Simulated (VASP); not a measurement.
# Ru (P6_3/mmc) in VASP: a series of runs

Runs on Ru. Level: PBE. Tasks: single point.

Everything below comes from runs of VASP 6.6.1. Logs are shortened: lines on timing, memory, paths and dates and some standing lists are left out, and cuts for length are marked.

### Step 1. The cell of the first run

Symmetry: P6_3/mmc, No. 194, hexagonal system. Conventional cell: a = 2.783 Å, b = 2.783 Å, c = 4.640 Å, α = 90.00°, β = 90.00°, γ = 120.00°. Within 3.7 Å of Ru (site symmetry -6m2) lie 12 Ru at 2.78 to 2.82 Å.

### Step 2. Single point, PBE

File INCAR:

```
ALGO     = Fast           # electronic algorithm
EDIFF    = 1E-7           # SCF threshold, eV
ENCUT    = 520            # plane-wave cutoff, eV
GGA      = PE             # functional
ISIF     = 2              # what is computed and relaxed
ISMEAR   = 0              # smearing method
LASPH    = T              # aspherical terms in the spheres
LCHARG   = F              # write CHGCAR
LREAL    = F              # projectors in reciprocal space
LWAVE    = F              # write WAVECAR
NBANDS   = 21             # bands
NELM     = 80             # most SCF steps
PREC     = Accurate       # precision mode
SIGMA    = 0.15           # smearing width, eV
```

File KPOINTS:

```
k-points
0
Gamma
  18 18 10
```

File POSCAR:

```
Ru
1.0
    2.7833000000      0.0000000000      0.0000000000
   -1.3916500000      2.4104085063      0.0000000000
    0.0000000000      0.0000000000      4.6404000000
Ru
2
Direct
    0.3333333333      0.6666666667      0.2500000000
    0.6666666667      0.3333333333      0.7500000000
```

Potentials or basis: VASP PAW PBE potentials, release 64 (Ru_pv).

On the command line:

```
cat potpaw_PBE.64/Ru_pv/POTCAR > POTCAR
mpirun -np 1 vasp_std > vasp.out
```

OUTCAR:

```text
EDIFF = 1E-7
   ENCUT = 520
   GGA = PE
   ISIF = 2
   ISMEAR = 0
   LASPH = T
   LREAL = F
   NELM = 80
   PREC = Accurate

 ion  position               nearest neighbor table
   1  0.333  0.667  0.250-   2 2.82   2 2.82   2 2.82   2 2.82   2 2.82   2 2.82
   2  0.667  0.333  0.750-   1 2.82   1 2.82   1 2.82   1 2.82   1 2.82   1 2.82

  LATTYP: Found a hexagonal cell.
 ALAT       =     2.7833000000
 C/A-ratio  =     1.6672295477

  Lattice vectors:

 A1 = (   2.7833000000,   0.0000000000,   0.0000000000)
 A2 = (  -1.3916500000,   2.4104085063,   0.0000000000)
 A3 = (   0.0000000000,   0.0000000000,   4.6404000000)

Analysis of symmetry for initial positions (statically):
=====================================================================
 Subroutine PRICEL returns:
 Original cell was already a primitive cell.

 Routine SETGRP: Setting up the symmetry group for a
 hexagonal supercell.

 Subroutine GETGRP returns: Found 24 space group operations
 (whereof 12 operations were pure point group operations)
 out of a pool of 24 trial point group operations.

The static configuration has the point symmetry D_3d.
 The point group associated with its full space group is D_6h.

Analysis of symmetry for dynamics (positions and initial velocities):
=====================================================================
 Subroutine PRICEL returns:
 Original cell was already a primitive cell.

 Routine SETGRP: Setting up the symmetry group for a
 hexagonal supercell.

 Subroutine GETGRP returns: Found 24 space group operations
 (whereof 12 operations were pure point group operations)
 out of a pool of 24 trial point group operations.

The dynamic configuration has the point symmetry D_3d.
 The point group associated with its full space group is D_6h.

 Subroutine INISYM returns: Found 24 space group operations
 (whereof 12 operations are pure point group operations),
 and found     1 'primitive' translations

----------------------------------------------------------------------------------------

                                     Primitive cell
[... 76 lines left out ...]
   dimension x,y,z NGX =    24 NGY =   24 NGZ =   36
   dimension x,y,z NGXF=    48 NGYF=   48 NGZF=   72
   ions per type =               2
   NGX,Y,Z   is equivalent  to a cutoff of  14.34, 14.34, 12.90 a.u.
   NGXF,Y,Z  is equivalent  to a cutoff of  28.67, 28.67, 25.79 a.u.
 SYSTEM =  unknown system
   PREC   = accura    normal or accurate (medium, high low for compatibility)
   ISTART =      0    job   : 0-new  1-cont  2-samecut
   ICHARG =      2    charge: 1-file 2-atom 10-const
   ISPIN  =      1    spin polarized calculation?
   LNONCOLLINEAR =      F non collinear calculations
   LSORBIT =      F    spin-orbit coupling
   LASPH  =      T    aspherical Exc in radial PAW
   ENCUT  =  520.0 eV  38.22 Ry    6.18 a.u.   5.18  5.18  8.63*2*pi/ulx,y,z
   NELM   =     80;   NELMIN=  2; NELMDL= -5     # of ELM steps
   EDIFF  = 0.1E-06   stopping-criterion for ELM
   LREAL  =      F    real-space projection
   EDIFFG = 0.1E-05   stopping-criterion for IOM
   NSW    =      0    number of steps for IOM
   IBRION =     -1    ionic relax: 0-MD 1-quasi-New 2-CG
   NFREE  =      0    steps in history (QN), initial steepest desc. (CG)
   ISIF   =      2    stress and relaxation
   ISYM   =      2    0-nonsym 1-usesym 2-fastsym
   POTIM  = 0.5000    time-step for ionic-motion
   TEBEG  =    0.0;   TEEND  =   0.0 temperature during run
   PSTRESS=    0.0 pullay stress
   NELECT =      28.0000    total number of electrons
   NUPDOWN=      -1.0000    fix difference up-down
   EMIN   =  10.00;   EMAX   =-10.00  energy-range for DOS
   EFERMI =   0.00;   METHOD = LEGACY
   ISMEAR =     0;   SIGMA  =   0.15  broadening in eV -4-tet -1-fermi 0-gaus
   EFERMI_NEDOS =   21; number of points for ismear=-14 and -15
   IALGO  =     68    algorithm
   IMIX   =      4    mixing-type and parameters
     AMIX     =   0.40;   BMIX     =  1.00
     AMIX_MAG =   1.60;   BMIX_MAG =  1.00
  volume/ion in A,a.u.               =      15.57       105.04
  Fermi-wavevector in a.u.,A,eV,Ry     =   1.580249  2.986237 33.976283  2.497186
  Thomas-Fermi vector in A             =   2.680505
   LORBIT       =      0    0 simple, 1 ext, 2 COOP (PROOUT), +10 PAW based schemes
   GGA     = PE    functional components
   LHFCALC =     F    Hartree Fock is set to
   AEXX    =    0.0000 exact exchange contribution
   IVDW    =     0    specifies the selected vdW correction
   LEPSILON=     F    determine dielectric tensor
   LRPA    =     F    only Hartree local field effects (RPA)
 non-spin polarized calculation
 RMM-DIIS sequential band-by-band and
 Gauss-broadening in eV      SIGMA  =   0.15
  energy-cutoff  :      520.00
  volume of cell :       31.13
 maximum number of plane-waves:       854
 NGX is ok and might be reduce to    24

 number of electron      27.9999998 magnetization

 Free energy of the ion-electron system (eV)
  ---------------------------------------------------
  ext. energy  EPLUGINS =         0.00000000
  ---------------------------------------------------
  free energy    TOTEN  =       -18.05193631 eV

  energy without entropy =      -18.03161505  energy(sigma->0) =      -18.04177568

 E-fermi :  10.4973     XC(G=0): -13.2865

 val. band max:       10.4931886925   @ k =   0.2778   0.0000   0.1000
 cond. band min:      10.5013977495   @ k =   0.2778   0.2222   0.2000
 fundamental gap:      0.0082090570
 Fermi energy:        10.4973474604

 k-point     1 :       0.0000    0.0000    0.0000
  band No.  band energies     occupation
      1     -32.6421      2.00000
      2     -32.0582      2.00000
      3     -32.0582      2.00000
      4     -32.0080      2.00000
      5     -31.9759      2.00000
      6     -31.9759      2.00000
[... 565 lines left out ...]
     20      20.8176      0.00000
     21      22.0946      0.00000

 [... further k-points ...]
[... 5 lines left out ...]
  --------------------------------------------------------------------------------------
  -------------------------------------------------------------------------------------
  Total       -4.3277722     -4.3277722     -7.6914048      0.0000000     -0.0000000      0.0000000
  in kB     -222.7249586   -222.7249586   -395.8313264      0.0000000     -0.0000000      0.0000000
  external PRESSURE =    -280.4270812 kB  Pullay stress =       0.0000000 kB

 VOLUME and BASIS-vectors are now :
 -----------------------------------------------------------------------------
  energy-cutoff  :      520.00
  volume of cell :       31.13
      direct lattice vectors                 reciprocal lattice vectors
     2.783300000  0.000000000  0.000000000     0.359285740  0.207433719  0.000000000
    -1.391650000  2.410408506  0.000000000     0.000000000  0.414867437  0.000000000
     0.000000000  0.000000000  4.640400000     0.000000000  0.000000000  0.215498664

 POSITION                                       TOTAL-FORCE (eV/Angst)
 -----------------------------------------------------------------------------------
     -0.00000      1.60694      1.16010         0.000000      0.000000      0.000000
      1.39165      0.80347      3.48030        -0.000000     -0.000000      0.000000
 -----------------------------------------------------------------------------------
    total drift:                               -0.000000      0.000000     -0.000000

  FREE ENERGIE OF THE ION-ELECTRON SYSTEM (eV)
  ---------------------------------------------------
  free  energy   TOTEN  =       -18.0519363098 eV

  energy  without entropy=      -18.0316150516  energy(sigma->0) =      -18.04177568
```

stdout:

```text
POSCAR found type information on POSCAR Ru
 POSCAR found :  1 types and       2 ions
 scaLAPACK will be used
 LDA part: xc-table for (Slater+PW92), standard interpolation
 POSCAR, INCAR and KPOINTS ok, starting setup
 FFT: planning ... GRIDC
 FFT: planning ... GRID_SOFT
 FFT: planning ... GRID
 WAVECAR not read
 entering main loop
```

It took 53 s on 1 thread of Intel Xeon 6975P-C (Granite Rapids), shared host; peak memory 0.23 GiB.

What came out:

```yaml
Free_energy: -18.0519 eV
Pressure: -28.0 GPa
Band_gap_on_the_k_mesh: zero (bands 14 and 15 overlap by 2.40 eV)
```

Caveat: the stress differs along the axes, from -40 to -22 GPa.

### Step 3. Single point, PBE

This run uses another cell than the first one, of 15.68 Å³/atom.

File INCAR:

```
  PREC = Accurate
  ENCUT = 520
  EDIFF = 1E-6
  ISMEAR = 0
  SIGMA = 0.15
  LREAL = False
  LASPH = True
  NELM = 80
  ALGO = Fast
  ISIF = 2
  LWAVE = False
  LCHARG = False
  GGA = PE
  NBANDS = 21
```

File KPOINTS:

```
regular mesh
0
Gamma
  18 18 10
```

File POSCAR:

```
Ru
1.0
    2.8467000000      0.0000000000      0.0000000000
   -1.4233500000      2.4653145169      0.0000000000
    0.0000000000      0.0000000000      4.4685000000
Ru
2
Direct
    0.3333333333      0.6666666667      0.2500000000
    0.6666666667      0.3333333333      0.7500000000
```

Potentials or basis: VASP PAW PBE potentials, release 64 (Ru_pv).

On the command line:

```
cat potpaw_PBE.64/Ru_pv/POTCAR > POTCAR
mpirun -np 1 vasp_std > vasp.out
```

Wall time 46 s (1 thread of Intel Xeon 6975P-C (Granite Rapids), shared host); peak memory 0.24 GiB.

The run converged. Its results:

```yaml
Free_energy: -18.0784 eV
Pressure: -29.5 GPa
Band_gap_on_the_k_mesh: zero (bands 14 and 15 overlap by 2.53 eV)
```

Stress tensor (GPa, compression positive):
```
-29.37   0.00   0.00
  0.00 -29.37   0.00
  0.00   0.00 -29.71
```

Levels at points of the mesh, in eV from the Fermi level:
```csv
k point,band 12,band 13,band 14,band 15,band 16,band 17
"(0.00, 0.00, 0.00)",-1.53,-1.53,-1.18,-1.18,0.94,0.94
"(0.50, 0.00, 0.00)",-1.55,-1.22,1.06,1.41,1.52,3.34
"(0.00, 0.00, 0.50)",-2.24,-2.22,-2.22,0.41,0.41,0.41
"(0.50, 0.00, 0.50)",-0.87,0.37,0.37,1.28,1.28,2.91
```

Caveat: the cell stands under tension.

### Step 4. Single point, PBE

This run uses another cell than the first one, of 15.76 Å³/atom.

File INCAR:

```
SYSTEM = Ru
PREC     = Accurate       ! precision mode
ENCUT    = 520            ! plane-wave cutoff, eV
EDIFF    = 1E-7           ! SCF threshold, eV
ISMEAR   = 0              ! smearing method
SIGMA    = 0.15           ! smearing width, eV
LREAL    = .FALSE.        ! projectors in reciprocal space
LASPH    = .TRUE.         ! aspherical terms in the spheres
NELM     = 60             ! most SCF steps
ALGO     = Fast           ! electronic algorithm
ISIF     = 2              ! what is computed and relaxed
LWAVE    = .FALSE.        ! write WAVECAR
LCHARG   = .FALSE.        ! write CHGCAR
GGA      = PE             ! functional
NBANDS   = 21             ! bands
```

File KPOINTS:

```
regular mesh
0
G
  18 18 10
  0 0 0
```

File POSCAR:

```
Ru
1.0
    2.9102000000      0.0000000000      0.0000000000
   -1.4551000000      2.5203071301      0.0000000000
    0.0000000000      0.0000000000      4.2966597850
Ru
2
Direct
    0.3333333333      0.6666666667      0.2500000000
    0.6666666667      0.3333333333      0.7500000000
```

Potentials or basis: VASP PAW PBE potentials, release 64 (Ru_pv).

On the command line:

```
cat potpaw_PBE.64/Ru_pv/POTCAR > POTCAR
mpirun -np 1 vasp_std > vasp.out
```

OUTCAR:

```text
SYSTEM = Ru
   PREC = Accurate
   ENCUT = 520
   EDIFF = 1E-7
   ISMEAR = 0
   LREAL = .FALSE.
   LASPH = .TRUE.
   NELM = 60
   ISIF = 2
   GGA = PE

 ion  position               nearest neighbor table
   1  0.333  0.667  0.250-   2 2.73   2 2.73   2 2.73   2 2.73   2 2.73   2 2.73
   2  0.667  0.333  0.750-   1 2.73   1 2.73   1 2.73   1 2.73   1 2.73   1 2.73

  LATTYP: Found a hexagonal cell.
 ALAT       =     2.9102000000
 C/A-ratio  =     1.4764139183

  Lattice vectors:

 A1 = (   2.9102000000,   0.0000000000,   0.0000000000)
 A2 = (  -1.4551000000,   2.5203071301,   0.0000000000)
 A3 = (   0.0000000000,   0.0000000000,   4.2966597850)

Analysis of symmetry for initial positions (statically):
=====================================================================
 Subroutine PRICEL returns:
 Original cell was already a primitive cell.

 Routine SETGRP: Setting up the symmetry group for a
 hexagonal supercell.

 Subroutine GETGRP returns: Found 24 space group operations
 (whereof 12 operations were pure point group operations)
 out of a pool of 24 trial point group operations.

The static configuration has the point symmetry D_3d.
 The point group associated with its full space group is D_6h.

Analysis of symmetry for dynamics (positions and initial velocities):
=====================================================================
 Subroutine PRICEL returns:
 Original cell was already a primitive cell.

 Routine SETGRP: Setting up the symmetry group for a
 hexagonal supercell.

 Subroutine GETGRP returns: Found 24 space group operations
 (whereof 12 operations were pure point group operations)
 out of a pool of 24 trial point group operations.

The dynamic configuration has the point symmetry D_3d.
 The point group associated with its full space group is D_6h.

 Subroutine INISYM returns: Found 24 space group operations
 (whereof 12 operations are pure point group operations),
 and found     1 'primitive' translations

[... 106 lines left out ...]
   NUPDOWN=      -1.0000    fix difference up-down
   EMIN   =  10.00;   EMAX   =-10.00  energy-range for DOS
   EFERMI =   0.00;   METHOD = LEGACY
   ISMEAR =     0;   SIGMA  =   0.15  broadening in eV -4-tet -1-fermi 0-gaus
   EFERMI_NEDOS =   21; number of points for ismear=-14 and -15
   IALGO  =     68    algorithm
   IMIX   =      4    mixing-type and parameters
     AMIX     =   0.40;   BMIX     =  1.00
     AMIX_MAG =   1.60;   BMIX_MAG =  1.00
  volume/ion in A,a.u.               =      15.76       106.33
  Fermi-wavevector in a.u.,A,eV,Ry     =   1.573832  2.974112 33.700919  2.476948
  Thomas-Fermi vector in A             =   2.675057
   LORBIT       =      0    0 simple, 1 ext, 2 COOP (PROOUT), +10 PAW based schemes
   GGA     = PE    functional components
   LHFCALC =     F    Hartree Fock is set to
   AEXX    =    0.0000 exact exchange contribution
   IVDW    =     0    specifies the selected vdW correction
   LEPSILON=     F    determine dielectric tensor
   LRPA    =     F    only Hartree local field effects (RPA)
 non-spin polarized calculation
 RMM-DIIS sequential band-by-band and
 Gauss-broadening in eV      SIGMA  =   0.15
  energy-cutoff  :      520.00
  volume of cell :       31.51
 maximum number of plane-waves:       880
 NGX is ok and might be reduce to    24

 number of electron      28.0000000 magnetization

 Free energy of the ion-electron system (eV)
  ---------------------------------------------------
  ext. energy  EPLUGINS =         0.00000000
  ---------------------------------------------------
  free energy    TOTEN  =       -17.98935917 eV

  energy without entropy =      -17.96424297  energy(sigma->0) =      -17.97680107

 E-fermi :  10.3281     XC(G=0): -13.2052

 val. band max:       10.3233898620   @ k =   0.2778   0.0556   0.0000
 cond. band min:      10.3362685482   @ k =   0.2222   0.0556   0.2000
 fundamental gap:      0.0128786862
 Fermi energy:        10.3280510071

 k-point     1 :       0.0000    0.0000    0.0000
  band No.  band energies     occupation
      1     -32.9250      2.00000
      2     -32.3433      2.00000
      3     -32.3433      2.00000
      4     -32.1918      2.00000
      5     -32.1918      2.00000
      6     -32.1245      2.00000
[... 565 lines left out ...]
     20      20.6546      0.00000
     21      21.4922      0.00000

 [... further k-points ...]
[... 5 lines left out ...]
  --------------------------------------------------------------------------------------
  -------------------------------------------------------------------------------------
  Total       -6.6204929     -6.6204929     -3.6273603      0.0000000     -0.0000000      0.0000000
  in kB     -336.5841295   -336.5841295   -184.4140499      0.0000000     -0.0000000      0.0000000
  external PRESSURE =    -285.8607696 kB  Pullay stress =       0.0000000 kB

 VOLUME and BASIS-vectors are now :
 -----------------------------------------------------------------------------
  energy-cutoff  :      520.00
  volume of cell :       31.51
      direct lattice vectors                 reciprocal lattice vectors
     2.910200000  0.000000000  0.000000000     0.343618995  0.198388519  0.000000000
    -1.455100000  2.520307130  0.000000000     0.000000000  0.396777039  0.000000000
     0.000000000  0.000000000  4.296659785     0.000000000  0.000000000  0.232738930

 POSITION                                       TOTAL-FORCE (eV/Angst)
 -----------------------------------------------------------------------------------
     -0.00000      1.68020      1.07416        -0.000000     -0.000000      0.000000
      1.45510      0.84010      3.22249         0.000000      0.000000      0.000000
 -----------------------------------------------------------------------------------
    total drift:                                0.000000     -0.000000      0.000000

  FREE ENERGIE OF THE ION-ELECTRON SYSTEM (eV)
  ---------------------------------------------------
  free  energy   TOTEN  =       -17.9893591716 eV

  energy  without entropy=      -17.9642429658  energy(sigma->0) =      -17.97680107
```

OSZICAR:

```text
N       E                     dE             d eps       ncg     rms          rms(c)
DAV:   1     0.282954472105E+03    0.28295E+03   -0.17579E+04  9332   0.145E+03
DAV:   2    -0.136934445273E+02   -0.29665E+03   -0.28761E+03  9634   0.433E+02
DAV:   3    -0.193794614342E+02   -0.56860E+01   -0.56411E+01 10759   0.669E+01
DAV:   4    -0.194254906746E+02   -0.46029E-01   -0.45992E-01 12123   0.562E+00
DAV:   5    -0.194260660614E+02   -0.57539E-03   -0.57342E-03 10728   0.543E-01    0.128E+01
RMM:   6    -0.180367395095E+02    0.13893E+01   -0.33630E+00  9446   0.149E+01    0.251E+00
RMM:   7    -0.179950892391E+02    0.41650E-01   -0.25037E-01  9858   0.351E+00    0.790E-01
RMM:   8    -0.179897526578E+02    0.53366E-02   -0.18872E-02 10351   0.126E+00    0.292E-01
RMM:   9    -0.179893424202E+02    0.41024E-03   -0.20825E-03 10545   0.390E-01    0.366E-02
RMM:  10    -0.179893585319E+02   -0.16112E-04   -0.26550E-04 10903   0.123E-01    0.128E-02
RMM:  11    -0.179893597049E+02   -0.11731E-05   -0.46615E-05 11602   0.525E-02    0.337E-03
RMM:  12    -0.179893585434E+02    0.11616E-05   -0.90124E-06 12263   0.166E-02    0.225E-03
RMM:  13    -0.179893591180E+02   -0.57458E-06   -0.11110E-06 10791   0.716E-03    0.969E-04
RMM:  14    -0.179893591716E+02   -0.53581E-07   -0.15079E-07  7761   0.265E-03
   1 F= -.17989359E+02 E0= -.17976801E+02  d E =-.251162E-01
```

Wall time 46 s (1 thread of Intel Xeon 6975P-C (Granite Rapids), shared host); peak memory 0.23 GiB.

What came out:

- Free energy: -17.9894 eV
- Pressure: -28.6 GPa
- Band gap on the k mesh: zero (bands 14 and 15 overlap by 2.44 eV)

Caveat: the stress differs along the axes, from -34 to -18 GPa.

### Step 5. Summary

| cell | further INCAR settings | gap on the mesh (eV) | pressure (GPa) |
| --- | --- | --- | --- |
| a = 2.783, b = 2.783, c = 4.640 Å, angles 90.0, 90.0, 120.0°, 2 atoms | ALGO = Fast; EDIFF = 1e-07; NBANDS = 21 | none | -28.0 |
| a = 2.847, b = 2.847, c = 4.468 Å, angles 90.0, 90.0, 120.0°, 2 atoms | ALGO = Fast; EDIFF = 1e-06; NBANDS = 21 | none | -29.5 |
| a = 2.910, b = 2.910, c = 4.297 Å, angles 90.0, 90.0, 120.0°, 2 atoms | ALGO = Fast; EDIFF = 1e-07; NBANDS = 21 | none | -28.6 |

Alike in all rows: task single point; level PBE; potentials or basis VASP PAW PBE potentials, release 64 (Ru_pv); no spin polarisation; k mesh 18 × 18 × 10; cutoff (eV) 520; smearing gaussian 0.15 eV.

Caveats: the stress differs along the axes, from -40 to -22 GPa (at least some runs); the cell stands under tension (at least some runs); the stress differs along the axes, from -34 to -18 GPa (at least some runs).

Total energies depend on the potentials used, so only differences within one code and one set of settings carry meaning.
